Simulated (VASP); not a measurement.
# Si16Ge (a cell with a defect) in VASP: further runs, part 2 of 2

VASP 6.6.1.

## (3) Single point, PBE

Contents of INCAR:

```
PREC     = Accurate       # precision mode
ENCUT    = 520            # plane-wave cutoff, eV
EDIFF    = 1E-6           # SCF threshold, eV
ISMEAR   = 0              # smearing method
SIGMA    = 0.02           # smearing width, eV
LREAL    = Auto         
LASPH    = True           # aspherical terms in the spheres
NELM     = 100            # most SCF steps
ALGO     = Normal         # electronic algorithm
ISIF     = 2              # what is computed and relaxed
LWAVE    = False          # write WAVECAR
LCHARG   = False          # write CHGCAR
GGA      = PE             # functional
NBANDS   = 53             # bands
```

Contents of KPOINTS:

```
regular mesh
0
Gamma
  2 2 2
```

Contents of POSCAR:

```
Si16Ge
1.0
    0.0000000000      5.4300000000      5.4300000000
    5.4300000000      0.0000000000      5.4300000000
    5.4300000000      5.4300000000      0.0000000000
Si Ge
16 1
Direct
    0.0009349908      0.0017302026      0.0003331492
    0.1251026703      0.1256667587      0.1248802026
    0.0012293738      0.0013908840      0.4975417127
    0.1219541436      0.1223346225      0.6281110497
    0.0003614180      0.4983581031      0.0006564457
    0.1192742173      0.6313405157      0.1191946593
   -0.0117821363      0.5077220994      0.5008088398
    0.1204377532      0.6301476980      0.6293817680
    0.4977799263      0.0009274401      0.0010403315
    0.6297147330      0.1208696133      0.1204127072
    0.5073375691     -0.0114976059      0.5036705341
    0.6308267956      0.1196555249      0.6306232965
    0.5008919890      0.5041343462     -0.0117424494
    0.6280859116      0.6286695212      0.1217805709
    0.5036642726      0.5012661142      0.5070364641
    0.6249681400      0.6252563536      0.6250077348
    0.3749294659      0.3751972376      0.3750222836
```

Potentials or basis: VASP PAW PBE potentials, release 64 (Si, Ge_d).

On the command line:

```sh
$ cat potpaw_PBE.64/Si/POTCAR potpaw_PBE.64/Ge_d/POTCAR > POTCAR
$ mpirun -np 1 vasp_std > vasp.out
```

OUTCAR:

```text
PREC = Accurate
   ENCUT = 520
   EDIFF = 1E-6
   ISMEAR = 0
   LREAL = Auto
   LASPH = True
   NELM = 100
   ISIF = 2
   GGA = PE

 ion  position               nearest neighbor table
   1  0.001  0.002  0.000-   6 2.32  10 2.33   4 2.33   2 2.34
   2  0.125  0.126  0.125-   1 2.34   3 2.34   9 2.34   5 2.34
   3  0.001  0.001  0.498-  12 2.32   8 2.33   4 2.33   2 2.34
   4  0.122  0.122  0.628-   1 2.33   3 2.33  11 2.42   7 2.42  17 2.75
   5  0.000  0.498  0.001-   6 2.32   8 2.33  14 2.33   2 2.34
   6  0.119  0.631  0.119-   1 2.32   5 2.32   7 2.39  13 2.39  17 2.78
   7  0.988  0.508  0.501-  16 2.28   6 2.39   8 2.40   4 2.42  17 2.42
   8  0.120  0.630  0.629-   3 2.33   5 2.33   7 2.40  15 2.40  17 2.77
   9  0.498  0.001  0.001-  12 2.32  10 2.33  14 2.33   2 2.34
  10  0.630  0.121  0.120-   1 2.33   9 2.33  11 2.40  13 2.40  17 2.76
  11  0.507  0.989  0.504-  16 2.28  12 2.39  10 2.40   4 2.42  17 2.42
  12  0.631  0.120  0.631-   3 2.32   9 2.32  11 2.39  15 2.39  17 2.78
  13  0.501  0.504  0.988-  16 2.28   6 2.39  10 2.40  14 2.42  17 2.43
  14  0.628  0.629  0.122-   9 2.33   5 2.33  13 2.42  15 2.42  17 2.75
  15  0.504  0.501  0.507-  16 2.28  12 2.39   8 2.40  14 2.42  17 2.43
  16  0.625  0.625  0.625-  13 2.28  11 2.28   7 2.28  15 2.28
[... 212 lines left out ...]
      4     -18.2549      2.00000
      5     -18.2515      2.00000
      6      -6.5246      2.00000
[... 421 lines left out ...]
     50      10.3170      0.00000
     51      10.3345      0.00000
 [bands above 51 left out]

------------------------ aborting loop because EDIFF is reached ----------------------------------------

  FORCE on cell =-STRESS in cart. coord.  units (eV):
  Direction    XX          YY          ZZ          XY          YZ          ZX
  --------------------------------------------------------------------------------------
  -------------------------------------------------------------------------------------
  Total       13.3520026     13.7988595     12.8014715     -0.0032873     -0.0042513     -0.0010467
  in kB       66.8078517     69.0437371     64.0532237     -0.0164484     -0.0212717     -0.0052374
  external PRESSURE =      66.6349375 kB  Pullay stress =       0.0000000 kB

 VOLUME and BASIS-vectors are now :
 -----------------------------------------------------------------------------
  energy-cutoff  :      520.00
  volume of cell :      320.21
      direct lattice vectors                 reciprocal lattice vectors
     0.000000000  5.430000000  5.430000000    -0.092081031  0.092081031  0.092081031
     5.430000000  0.000000000  5.430000000     0.092081031 -0.092081031  0.092081031
     5.430000000  5.430000000  0.000000000     0.092081031  0.092081031 -0.092081031

 POSITION                                       TOTAL-FORCE (eV/Angst)
 -----------------------------------------------------------------------------------
      0.01120      0.00689      0.01447        -0.000460     -0.010451      0.006736
      1.36047      1.35741      1.36168        -0.001909     -0.000307     -0.002286
      2.70920      2.70833      0.01423        -0.000921      0.011407      0.006185
      4.07492      4.07285      1.32649        -0.000045     -0.002024     -0.005399
      2.70965      0.00553      2.70805         0.000608     -0.012567     -0.008545
      4.07541      1.29489      4.07584        -0.001142     -0.002230     -0.000230
[... 9 lines left out ...]
      6.78893      6.78737      6.78872        -0.002416     -0.000406     -0.002307
      4.07369      4.07224      4.07319         0.002963      0.000503      0.005233
 -----------------------------------------------------------------------------------
    total drift:                               -0.001559      0.000981     -0.004102

  FREE ENERGIE OF THE ION-ELECTRON SYSTEM (eV)
  ---------------------------------------------------
  free  energy   TOTEN  =       -86.6927626673 eV

  energy  without entropy=      -86.6925673324  energy(sigma->0) =      -86.69266500
```

Wall time 2.1 min (1 thread of Intel Xeon 6975P-C (Granite Rapids), shared host); peak memory 0.48 GiB.

Results:

```
Free energy            : -86.6928 eV
Pressure               : 6.7 GPa
Largest force          : 0.021 eV/Å
Band gap on the k mesh : zero (bands 39 and 40 overlap by 0.33 eV)
```

Forces on the atoms (eV/Å):
```
Si   0.000 -0.010  0.007
Si  -0.002  0.000 -0.002
Si  -0.001  0.011  0.006
Si   0.000 -0.002 -0.005
Si   0.001 -0.013 -0.009
Si  -0.001 -0.002  0.000
Si   0.009  0.011 -0.013
Si   0.001  0.002  0.000
Si  -0.001  0.012 -0.009
Si  -0.002 -0.002  0.001
Si  -0.008 -0.011 -0.013
Si   0.003  0.003  0.003
Si  -0.007  0.011  0.016
Si  -0.001  0.002  0.003
Si   0.010 -0.012  0.014
Si  -0.002  0.000 -0.002
Ge   0.003  0.001  0.005
```

Stress tensor (GPa, compression positive):
```
6.68 0.00 0.00
0.00 6.90 0.00
0.00 0.00 6.41
```

Caveat: the k points lie up to 0.50 Å⁻¹ apart.
